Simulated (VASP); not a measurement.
# MgO in VASP: single point with PBE+D3(BJ)

Aim: the single point of MgO with PBE+D3(BJ).

Program: VASP 6.6.1. These are calculated values, not measurements. Logs are shortened: lines on timing, memory, paths and dates and some standing lists are left out, and cuts for length are marked.

## (1) The cell of the first run

The cell holds a slab with vacuum, 4 atoms: a = 3.295 Å, b = 3.295 Å, c = 17.500 Å, α = 90.00°, β = 90.00°, γ = 120.00°.

## (2) Single point, PBE+D3(BJ) (layers slid over each other)

INCAR

```
SYSTEM = MgO
PREC = Accurate ; ENCUT = 520
EDIFF = 1E-6 ; ISMEAR = 0
SIGMA = 0.05 ; LREAL = .False.
LASPH = .True. ; NELM = 120
ALGO = Normal ; ISIF = 2
LWAVE = .False. ; LCHARG = .False.
LDIPOL = .True. ; IDIPOL = 3
DIPOL = 0.5 0.5 0.371 ; GGA = PE
IVDW = 12 ; NBANDS = 16
GGA_COMPAT = .False. ; NELMDL = -8
```

KPOINTS

```
Automatic mesh
0
Gamma
  9 9 1
  0 0 0
```

POSCAR

```
MgO
1.0
    3.2945171183      0.0000000000      0.0000000000
   -1.6472585592      2.8531355176      0.0000000000
    0.0000000000      0.0000000000     17.5000000000
Mg O
2 2
Direct
    0.3333333333      0.6666666667      0.2571428571
    0.6666666667      1.3333333333      0.4857142857
    0.6666666667      0.3333333333      0.2571428571
    1.0000000000      1.0000000000      0.4857142857
```

Potentials or basis: VASP PAW PBE potentials, release 64 (Mg, O).

On the command line:

```console
$ cat potpaw_PBE.64/Mg/POTCAR potpaw_PBE.64/O/POTCAR > POTCAR
$ mpirun -np 1 vasp_std > vasp.out
```

OUTCAR:

```text
SYSTEM = MgO
   PREC = Accurate
   ENCUT = 520
   EDIFF = 1E-6
   ISMEAR = 0
   LREAL = .False.
   LASPH = .True.
   NELM = 120
   ISIF = 2
   GGA = PE
   IVDW = 12
   NELMDL = -8
 IVDW          = 12

 ion  position               nearest neighbor table
   1  0.333  0.667  0.257-   3 1.90   3 1.90   3 1.90
   2  0.667  0.333  0.486-   4 1.90   4 1.90   4 1.90
   3  0.667  0.333  0.257-   1 1.90   1 1.90   1 1.90
   4  0.000  0.000  0.486-   2 1.90   2 1.90   2 1.90

  LATTYP: Found a hexagonal cell.
 ALAT       =     3.2945171183
 C/A-ratio  =     5.3118558416

  Lattice vectors:

 A1 = (   3.2945171183,   0.0000000000,   0.0000000000)
 A2 = (  -1.6472585592,   2.8531355176,   0.0000000000)
 A3 = (   0.0000000000,   0.0000000000,  17.5000000000)

Analysis of symmetry for initial positions (statically):
=====================================================================
 Subroutine PRICEL returns:
 Original cell was already a primitive cell.

 Routine SETGRP: Setting up the symmetry group for a
 hexagonal supercell.

 Subroutine GETGRP returns: Found  6 space group operations
 (whereof  6 operations were pure point group operations)
 out of a pool of 24 trial point group operations.

The static configuration has the point symmetry C_3v.

Analysis of symmetry for dynamics (positions and initial velocities):
=====================================================================
 Subroutine PRICEL returns:
 Original cell was already a primitive cell.

 Routine SETGRP: Setting up the symmetry group for a
 hexagonal supercell.

 Subroutine GETGRP returns: Found  6 space group operations
 (whereof  6 operations were pure point group operations)
 out of a pool of 24 trial point group operations.

The dynamic configuration has the point symmetry C_3v.

 Subroutine INISYM returns: Found  6 space group operations
 (whereof  6 operations are pure point group operations),
 and found     1 'primitive' translations

----------------------------------------------------------------------------------------

                                     Primitive cell

  volume of cell :     164.4948

  direct lattice vectors                    reciprocal lattice vectors
     3.294517118  0.000000000  0.000000000     0.303534620  0.175245794  0.000000000
    -1.647258559  2.853135518  0.000000000     0.000000000  0.350491589  0.000000000
     0.000000000  0.000000000 17.500000000     0.000000000  0.000000000  0.057142857

  length of vectors
[... 84 lines left out ...]
   NELECT =      16.0000    total number of electrons
   NUPDOWN=      -1.0000    fix difference up-down
   EMIN   =  10.00;   EMAX   =-10.00  energy-range for DOS
   EFERMI =   0.00;   METHOD = LEGACY
   ISMEAR =     0;   SIGMA  =   0.05  broadening in eV -4-tet -1-fermi 0-gaus
   EFERMI_NEDOS =   21; number of points for ismear=-14 and -15
   IALGO  =     38    algorithm
   IMIX   =      4    mixing-type and parameters
     AMIX     =   0.40;   BMIX     =  1.00
     AMIX_MAG =   1.60;   BMIX_MAG =  1.00
  volume/ion in A,a.u.               =      41.12       277.52
  Fermi-wavevector in a.u.,A,eV,Ry     =   0.752889  1.422753  7.712344  0.566841
  Thomas-Fermi vector in A             =   1.850203
   LORBIT       =      0    0 simple, 1 ext, 2 COOP (PROOUT), +10 PAW based schemes
   GGA     = PE    functional components
   LHFCALC =     F    Hartree Fock is set to
   AEXX    =    0.0000 exact exchange contribution
   IVDW    =    12    specifies the selected vdW correction
   LEPSILON=     F    determine dielectric tensor
   LRPA    =     F    only Hartree local field effects (RPA)
 non-spin polarized calculation
 Gauss-broadening in eV      SIGMA  =   0.05
  energy-cutoff  :      520.00
  volume of cell :      164.49
 maximum number of plane-waves:      4470
 NGX is ok and might be reduce to    28
   NGX = 13   NGY = 13   NGZ = 65

 dipolmoment           0.000000      0.000000     -0.000006 electrons x Angstroem

 number of electron      16.0000001 magnetization

 dipolmoment           0.000000      0.000000      0.002748 electrons x Angstroem

 Free energy of the ion-electron system (eV)
  ---------------------------------------------------
  ext. energy  EPLUGINS =         0.00000000
  ---------------------------------------------------
  free energy    TOTEN  =       -21.99733619 eV

  energy without entropy =      -21.99733619  energy(sigma->0) =      -21.99733619

 E-fermi :  -3.3429     XC(G=0):  -3.8197

 val. band max:       -3.6435314717   @ k =   0.3333   0.3333   0.0000
 cond. band min:      -0.6494857186   @ k =   0.0000   0.0000   0.0000
 fundamental gap:      2.9940457530
 Fermi energy:        -3.3429083283

 k-point     1 :       0.0000    0.0000    0.0000
  band No.  band energies     occupation
      1     -19.0389      2.00000
      2     -18.9880      2.00000
      3      -4.8987      2.00000
      4      -4.3744      2.00000
      5      -4.0140      2.00000
      6      -4.0140      2.00000
[... 205 lines left out ...]
      3      -5.3661      2.00000
      4      -5.3429      2.00000
      5      -5.2578      2.00000
      6      -5.2326      2.00000
[... 8 lines left out ...]
     15       5.7341      0.00000
     16       7.1023      0.00000

------------------------ aborting loop because EDIFF is reached ----------------------------------------

 vacuum level on the upper side and lower side of the slab       (xc-potential included)        -0.002        -0.049

 Edisp (eV)   -0.43098

 E8    (eV) :    -0.1743

  FORCE on cell =-STRESS in cart. coord.  units (eV):
  Direction    XX          YY          ZZ          XY          YZ          ZX
  --------------------------------------------------------------------------------------
  -------------------------------------------------------------------------------------
  Total      -0.09131    -0.09131    -0.57840     0.00000     0.00000     0.00000
  in kB      -0.88937    -0.88937    -5.63362     0.00000     0.00000     0.00000
  external pressure =       -2.47 kB  Pullay stress =        0.00 kB

 VOLUME and BASIS-vectors are now :
 -----------------------------------------------------------------------------
  energy-cutoff  :      520.00
  volume of cell :      164.49
      direct lattice vectors                 reciprocal lattice vectors
     3.294517118  0.000000000  0.000000000     0.303534620  0.175245794  0.000000000
    -1.647258559  2.853135518  0.000000000     0.000000000  0.350491589  0.000000000
     0.000000000  0.000000000 17.500000000     0.000000000  0.000000000  0.057142857

 POSITION                                       TOTAL-FORCE (eV/Angst)
 -----------------------------------------------------------------------------------
     -0.00000      1.90209      4.50000        -0.000000     -0.000000      0.118784
      1.64726      0.95105      8.50000        -0.000000     -0.000000     -0.135514
      1.64726      0.95105      4.50000         0.000000      0.000000      0.013788
      0.00000      0.00000      8.50000        -0.000000     -0.000000      0.002941
 -----------------------------------------------------------------------------------
    total drift:                               -0.000000      0.000000      0.000319

  FREE ENERGIE OF THE ION-ELECTRON SYSTEM (eV)
  ---------------------------------------------------
  free  energy   TOTEN  =       -22.4283148071 eV

  energy  without entropy=      -22.4283148071  energy(sigma->0) =      -22.42831481

 vacuum level on the upper side and lower side of the slab         1.828         1.823
```

OSZICAR:

```text
N       E                     dE             d eps       ncg     rms          rms(c)
DAV:   1     0.116656212921E+03    0.11666E+03   -0.57411E+03   384   0.744E+02
DAV:   2    -0.997011227861E+01   -0.12663E+03   -0.11440E+03   592   0.177E+02
DAV:   3    -0.282640684443E+02   -0.18294E+02   -0.18163E+02   416   0.781E+01
[... 15 lines left out ...]
DAV:  19    -0.219972378838E+02   -0.17903E-03   -0.30829E-05   432   0.341E-02    0.625E-03
DAV:  20    -0.219972955115E+02   -0.57628E-04   -0.74904E-06   464   0.181E-02    0.296E-03
DAV:  21    -0.219973299222E+02   -0.34411E-04   -0.25954E-06   440   0.800E-03    0.527E-04
DAV:  22    -0.219973353183E+02   -0.53960E-05   -0.23055E-07   288   0.240E-03    0.395E-04
DAV:  23    -0.219973361931E+02   -0.87487E-06   -0.92032E-08   320   0.188E-03
   1 F= -.22428315E+02 E0= -.22428315E+02  d E =-.139944E-18
```

Wall time 79 s (1 thread of Intel Xeon (Emerald Rapids), shared host); peak memory 0.32 GiB.

Results:

```
Free energy                : -22.4283 eV
Largest force              : 0.136 eV/Å
Band gap on the k mesh     : 2.99 eV (least direct gap 3.32 eV)
Dispersion energy per atom : -0.108 eV
```

Forces on the atoms (eV/Å):
```
Mg   0.000  0.000  0.119
Mg   0.000  0.000 -0.136
O    0.000  0.000  0.014
O    0.000  0.000  0.003
```

Caveat: the cell differs from its parent crystal (layers slid over each other).
